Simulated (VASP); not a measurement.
# Ho2Sb2N (I4/mmm) in VASP: relaxation of cell and atoms with PBE

Aim: the relaxation of cell and atoms of Ho2Sb2N with PBE.

Program: VASP 6.6.1. These are calculated values, not measurements. Logs are shortened: lines on timing, memory, paths and dates and some standing lists are left out, and cuts for length are marked.

### Step 1. The cell of the first run

It takes space group I4/mmm (No. 139, tetragonal). Conventional cell: a = 3.942 Å, b = 3.942 Å, c = 14.443 Å, α = 90.00°, β = 90.00°, γ = 90.00°. Ho (site symmetry 4mm) has 4 Sb at 2.34 Å within 3.1 Å. Sb (site symmetry -4m2) has 4 Ho at 2.34 Å and 4 Sb at 2.79 Å within 3.1 Å. Within 4.9 Å of N (site symmetry 4/mmm) lie 10 Ho at 3.64 to 4.87 Å and 4 N at 3.94 Å and 8 Sb at 4.11 Å.

The cell was generated, and may not be a known phase.

### Step 2. Relaxation of cell and atoms, PBE

INCAR reads:

```
SYSTEM = Ho2Sb2N
  PREC = Accurate
  ENCUT = 600
  EDIFF = 1E-7
  ISMEAR = 0
  SIGMA = 0.2
  LREAL = .FALSE.
  LASPH = .TRUE.
  NELM = 200
  ALGO = Normal
  ISIF = 3
  LWAVE = .FALSE.
  LCHARG = .FALSE.
  GGA = PE
  IBRION = 2
  NSW = 36
  EDIFFG = -0.08
  GGA_COMPAT = .FALSE.
  NELMIN = 4
  LMAXMIX = 6
```

KPOINTS reads:

```
regular mesh
0
G
  6 6 6
  0 0 0
```

POSCAR reads:

```
Ho2Sb2N
1.0
   -1.9708266800      1.9708266800      7.2212547300
    1.9708266800     -1.9708266800      7.2212547300
    1.9708266800      1.9708266800     -7.2212547300
Ho Sb N
2 2 1
Direct
    0.3374680000      0.3374680000      0.0000000000
    0.6625320000      0.6625320000      0.0000000000
    0.7500000000      0.2500000000      0.5000000000
    0.2500000000      0.7500000000      0.5000000000
    0.0000000000      0.0000000000      0.0000000000
```

Potentials or basis: VASP PAW PBE potentials, release 64 (Ho_3, Sb, N), 4f in core.

On the command line:

```sh
> cat potpaw_PBE.64/Ho_3/POTCAR potpaw_PBE.64/Sb/POTCAR potpaw_PBE.64/N/POTCAR > POTCAR
> mpirun -np 1 vasp_std > vasp.out
```

OUTCAR:

```text
SYSTEM = Ho2Sb2N
   PREC = Accurate
   ENCUT = 600
   EDIFF = 1E-7
   ISMEAR = 0
   LREAL = .FALSE.
   LASPH = .TRUE.
   NELM = 200
   ISIF = 3
   GGA = PE
   IBRION = 2
   NSW = 36
   EDIFFG = -0.08
   NELMIN = 4

 ion  position               nearest neighbor table
   1  0.337  0.337  0.000-   3 2.34   4 2.34   4 2.34   3 2.34   2 3.76   2 3.76   2 3.76   2 3.76

   2  0.663  0.663  0.000-   4 2.34   3 2.34   3 2.34   4 2.34   1 3.76   1 3.76   1 3.76   1 3.76

   3  0.750  0.250  0.500-   1 2.34   2 2.34   1 2.34   2 2.34   4 2.79   4 2.79   4 2.79   4 2.79

   4  0.250  0.750  0.500-   1 2.34   2 2.34   1 2.34   2 2.34   3 2.79   3 2.79   3 2.79   3 2.79

   5  0.000  0.000  0.000-

  LATTYP: Found a body centered tetragonal cell.
 ALAT       =     3.9416533600
 C/A-ratio  =     3.6640739662

  Lattice vectors:

 A1 = (  -1.9708266800,   1.9708266800,   7.2212547300)
 A2 = (   1.9708266800,  -1.9708266800,   7.2212547300)
 A3 = (   1.9708266800,   1.9708266800,  -7.2212547300)

Analysis of symmetry for initial positions (statically):
=====================================================================
 Subroutine PRICEL returns:
 Original cell was already a primitive cell.

 Routine SETGRP: Setting up the symmetry group for a
 body centered tetragonal supercell.

 Subroutine GETGRP returns: Found 16 space group operations
 (whereof 16 operations were pure point group operations)
 out of a pool of 16 trial point group operations.

The static configuration has the point symmetry D_4h.

Analysis of symmetry for dynamics (positions and initial velocities):
=====================================================================
 Subroutine PRICEL returns:
 Original cell was already a primitive cell.

 Routine SETGRP: Setting up the symmetry group for a
 body centered tetragonal supercell.

 Subroutine GETGRP returns: Found 16 space group operations
 (whereof 16 operations were pure point group operations)
 out of a pool of 16 trial point group operations.

The dynamic configuration has the point symmetry D_4h.

 Subroutine INISYM returns: Found 16 space group operations
 (whereof 16 operations are pure point group operations),
 and found     1 'primitive' translations

----------------------------------------------------------------------------------------

                                     Primitive cell

  volume of cell :     112.1940

  direct lattice vectors                    reciprocal lattice vectors
    -1.970826680  1.970826680  7.221254730     0.000000000  0.253700645  0.069240045
     1.970826680 -1.970826680  7.221254730     0.253700645  0.000000000  0.069240045
     1.970826680  1.970826680 -7.221254730     0.253700645  0.253700645  0.000000000

  length of vectors
     7.740467394  7.740467394  7.740467394     0.262979469  0.262979469  0.358786893

  position of ions in fractional coordinates (direct lattice)
     0.337468000  0.337468000  0.000000000
     0.662532000  0.662532000  0.000000000
     0.750000000  0.250000000  0.500000000
     0.250000000  0.750000000  0.500000000
     0.000000000  0.000000000  0.000000000

  ion indices of the primitive-cell ions
   primitive index   ion index
                 1           1
                 2           2
                 3           3
                 4           4
                 5           5

----------------------------------------------------------------------------------------

 KPOINTS: regular mesh

Automatic generation of k-mesh.
 Grid dimensions read from file:
 generate k-points for:    6    6    6

 Generating k-lattice:

  Cartesian coordinates                     Fractional coordinates (reciprocal lattice)
     0.000000000  0.042283441  0.011540007     0.166666667  0.000000000  0.000000000
     0.042283441  0.000000000  0.011540007     0.000000000  0.166666667  0.000000000
     0.042283441  0.042283441  0.000000000     0.000000000  0.000000000  0.166666667

  Length of vectors
     0.043829911  0.043829911  0.059797816

  Shift w.r.t. Gamma in fractional coordinates (k-lattice)
     0.000000000  0.000000000  0.000000000

 Subroutine IBZKPT returns following result:
 ===========================================

 Found     30 irreducible k-points:

 Following reciprocal coordinates:
            Coordinates               Weight
  0.000000  0.000000  0.000000      1.000000
  0.166667  0.000000  0.000000      8.000000
  0.333333  0.000000  0.000000      8.000000
  0.500000  0.000000  0.000000      4.000000
  0.166667  0.166667  0.000000      8.000000
  0.333333  0.166667  0.000000     16.000000
[... 16 lines left out ...]
 -0.333333 -0.333333  0.166667      8.000000
 -0.166667 -0.333333  0.166667      8.000000
 [... further k-points ...]
   k-points           NKPTS =     30   k-points in BZ     NKDIM =     30   number of bands    NBANDS=     20
   number of dos      NEDOS =    301   number of ions     NIONS =      5
   total plane-waves  NPLWV = 262144
   dimension x,y,z NGX =    64 NGY =   64 NGZ =   64
   dimension x,y,z NGXF=   128 NGYF=  128 NGZF=  128
   ions per type =               2   2   1
   NGX,Y,Z   is equivalent  to a cutoff of  13.75, 13.75, 13.75 a.u.
   NGXF,Y,Z  is equivalent  to a cutoff of  27.49, 27.49, 27.49 a.u.
 SYSTEM =  Ho2Sb2N
   PREC   = accura    normal or accurate (medium, high low for compatibility)
   ISTART =      0    job   : 0-new  1-cont  2-samecut
   ICHARG =      2    charge: 1-file 2-atom 10-const
   ISPIN  =      1    spin polarized calculation?
   LNONCOLLINEAR =      F non collinear calculations
   LSORBIT =      F    spin-orbit coupling
   LASPH  =      T    aspherical Exc in radial PAW
   ENCUT  =  600.0 eV  44.10 Ry    6.64 a.u.  15.46 15.46 15.46*2*pi/ulx,y,z
   NELM   =    200;   NELMIN=  4; NELMDL= -5     # of ELM steps
   EDIFF  = 0.1E-06   stopping-criterion for ELM
   LREAL  =      F    real-space projection
   EDIFFG = -.8E-01   stopping-criterion for IOM
   NSW    =     36    number of steps for IOM
   IBRION =      2    ionic relax: 0-MD 1-quasi-New 2-CG
   NFREE  =      1    steps in history (QN), initial steepest desc. (CG)
   ISIF   =      3    stress and relaxation
   ISYM   =      2    0-nonsym 1-usesym 2-fastsym
   POTIM  = 0.5000    time-step for ionic-motion
   TEBEG  =    0.0;   TEEND  =   0.0 temperature during run
   PSTRESS=    0.0 pullay stress
   NELECT =      33.0000    total number of electrons
   NUPDOWN=      -1.0000    fix difference up-down
   EMIN   =  10.00;   EMAX   =-10.00  energy-range for DOS
   EFERMI =   0.00;   METHOD = LEGACY
   ISMEAR =     0;   SIGMA  =   0.20  broadening in eV -4-tet -1-fermi 0-gaus
   EFERMI_NEDOS =   21; number of points for ismear=-14 and -15
   IALGO  =     38    algorithm
   IMIX   =      4    mixing-type and parameters
     AMIX     =   0.40;   BMIX     =  1.00
     AMIX_MAG =   1.60;   BMIX_MAG =  1.00
  volume/ion in A,a.u.               =      22.44       151.42
  Fermi-wavevector in a.u.,A,eV,Ry     =   1.088737  2.057415 16.127641  1.185348
  Thomas-Fermi vector in A             =   2.224925
   LORBIT       =      0    0 simple, 1 ext, 2 COOP (PROOUT), +10 PAW based schemes
   GGA     = PE    functional components
   LHFCALC =     F    Hartree Fock is set to
   AEXX    =    0.0000 exact exchange contribution
   IVDW    =     0    specifies the selected vdW correction
   LEPSILON=     F    determine dielectric tensor
   LRPA    =     F    only Hartree local field effects (RPA)
 conjugate gradient relaxation of ions
 non-spin polarized calculation
 Gauss-broadening in eV      SIGMA  =   0.20
  energy-cutoff  :      600.00
  volume of cell :      112.19
 maximum number of plane-waves:      3769
 NGX is ok and might be reduce to    64
   NGX = 31   NGY = 31   NGZ = 31

--------------------------------------- Ionic step        1  -------------------------------------------

 number of electron      33.0000000 magnetization

 Free energy of the ion-electron system (eV)
  ---------------------------------------------------
  ext. energy  EPLUGINS =         0.00000000
  ---------------------------------------------------
  free energy    TOTEN  =        -3.62416922 eV

  energy without entropy =       -3.54299732  energy(sigma->0) =       -3.58358327

------------------------ aborting loop because EDIFF is reached ----------------------------------------

  FORCE on cell =-STRESS in cart. coord.  units (eV):
  Direction    XX          YY          ZZ          XY          YZ          ZX
  --------------------------------------------------------------------------------------
  -------------------------------------------------------------------------------------
  Total       65.7215396     65.7215396     35.3073465      0.0000000     -0.0000000      0.0000000
  in kB      938.5313604    938.5313604    504.2038299      0.0000000     -0.0000000      0.0000000
  external PRESSURE =     793.7555169 kB  Pullay stress =       0.0000000 kB
[... 1769 lines left out ...]
      6     -18.9140      2.00000
[... 12 lines left out ...]
     19       7.1062      0.00000
     20       7.1380      0.00000

 [... further k-points ...]

[... ionic steps 4 to 18 ...]

--------------------------------------- Ionic step       19  -------------------------------------------

 number of electron      33.0000000 magnetization

------------------------ aborting loop because EDIFF is reached ----------------------------------------

  FORCE on cell =-STRESS in cart. coord.  units (eV):
  Direction    XX          YY          ZZ          XY          YZ          ZX
  --------------------------------------------------------------------------------------
  -------------------------------------------------------------------------------------
  Total       -0.2782520     -0.2782520     -0.2438937      0.0000000      0.0000000      0.0000000
  in kB       -3.5876286     -3.5876286     -3.1446315      0.0000000      0.0000000      0.0000000
  external PRESSURE =      -3.4399629 kB  Pullay stress =       0.0000000 kB
[... 63 lines left out ...]
  energy  without entropy=      -24.5042492488  energy(sigma->0) =      -24.52610592

--------------------------------------- Ionic step       21  -------------------------------------------

 number of electron      33.0000000 magnetization

 Free energy of the ion-electron system (eV)
  ---------------------------------------------------
  ext. energy  EPLUGINS =         0.00000000
  ---------------------------------------------------
  free energy    TOTEN  =       -24.54901065 eV

  energy without entropy =      -24.50561986  energy(sigma->0) =      -24.52731526

 E-fermi :   5.7318     XC(G=0):  -9.9767

 val. band max:        5.7316236612   @ k =   0.0000   0.0000   0.0000
 cond. band min:       5.8349518945   @ k =   0.5000   0.5000   0.3333
 fundamental gap:      0.1033282332
 Fermi energy:         5.7318297491

 k-point     1 :       0.0000    0.0000    0.0000
  band No.  band energies     occupation
      1     -19.7131      2.00000
      2     -19.1909      2.00000
      3     -19.1909      2.00000
      4     -19.1126      2.00000
      5     -19.1126      2.00000
      6     -19.0062      2.00000
[... 575 lines left out ...]
  FREE ENERGIE OF THE ION-ELECTRON SYSTEM (eV)
  ---------------------------------------------------
  free  energy   TOTEN  =       -24.5490106527 eV

  energy  without entropy=      -24.5056198596  energy(sigma->0) =      -24.52731526

 reached required accuracy - stopping structural energy minimisation
```

It took 52 min on 1 thread of Intel Xeon 6975P-C (Granite Rapids), shared host; peak memory 0.72 GiB.

Results:

* Free energy: -24.5490 eV
* Relaxed volume: 24.73 Å³/atom
* Relaxed cell: a = 8.343 Å, b = 8.343 Å, c = 8.343 Å, α = 152.49°, β = 152.49°, γ = 39.29°
* Space group after relaxing (to 0.1 Å): I4/mmm (No. 139)
* Energy gained by relaxing: 4185.0 meV/atom
* Ionic steps: 21
* Pressure after relaxing: 0.0 GPa
* Largest force after relaxing: 0.015 eV/Å
* Band gap on the k mesh: zero (an odd number of electrons rules out a gap without spin polarisation)

Forces on the atoms (eV/Å):
```
Ho   0.000  0.000 -0.015
Ho   0.000  0.000  0.015
Sb   0.000  0.000  0.000
Sb   0.000  0.000  0.000
N    0.000  0.000  0.000
```

Step by step:
| step | energy change (eV) | largest force (eV/Å) | pressure (GPa) | volume (Å³) |
| --- | --- | --- | --- | --- |
| 1 | 0.0000 | 18.7119 | 79.38 | 112.19 |
| 2 | -5.6966 | 0.9562 | -6.83 | 401.66 |
| 3 | -17.0257 | 0.1279 | -7.10 | 203.07 |
| 4 | -17.4577 | 0.7586 | -5.64 | 191.99 |
| 5 | -17.7137 | 2.5562 | -0.69 | 171.05 |
| 6 | -17.7433 | 2.1034 | -2.03 | 175.38 |
| 7 | -17.7393 | 2.2493 | -1.61 | 173.94 |
| 8 | -18.3353 | 2.3047 | -2.44 | 166.60 |
| 9 | -20.0788 | 1.5352 | -4.08 | 145.29 |
| 10 | -18.0251 | 3.8185 | 19.43 | 106.17 |
| 11 | -20.6410 | 0.9080 | -3.79 | 136.06 |
| 12 | -20.7627 | 0.3917 | -0.18 | 124.71 |
| 13 | -20.8197 | 0.2707 | -2.21 | 129.44 |
| 14 | -20.8230 | 0.1637 | -1.91 | 128.59 |
| 15 | -20.7116 | 1.1842 | 4.51 | 114.94 |
| 16 | -20.9102 | 0.1977 | 0.38 | 122.94 |
| 17 | -20.9103 | 0.2124 | 0.44 | 122.78 |
| 18 | -20.9193 | 0.1147 | -0.74 | 125.09 |
| 19 | -20.9231 | 0.1474 | -0.34 | 124.26 |
| 20 | -20.9238 | 0.0899 | 0.34 | 123.20 |
| 21 | -20.9248 | 0.0148 | 0.04 | 123.66 |

Final structure:
```
Ho Sb N
1.0
    -1.98357    1.98357    7.85729
     1.98357   -1.98357    7.85729
     1.98357    1.98357   -7.85729
Ho Sb N
2 2 1
Direct
  0.40517 0.40517 0.00000
  0.59483 0.59483 0.00000
  0.75000 0.25000 0.50000
  0.25000 0.75000 0.50000
  0.00000 0.00000 0.00000
```

Caveat: spin-orbit coupling is left out, which moves the levels of the heavy elements; the 4f electrons are frozen in the core, so they carry no moment and show no levels; an odd number of electrons without spin polarisation forces a metal; a magnetic or distorted state may lie lower; the run has no spin polarisation. Spin polarisation is off, so any magnetic state and its effect on volume and gap are missing.

The gap in the log of VASP goes by the Fermi energy; the results here count the filled bands.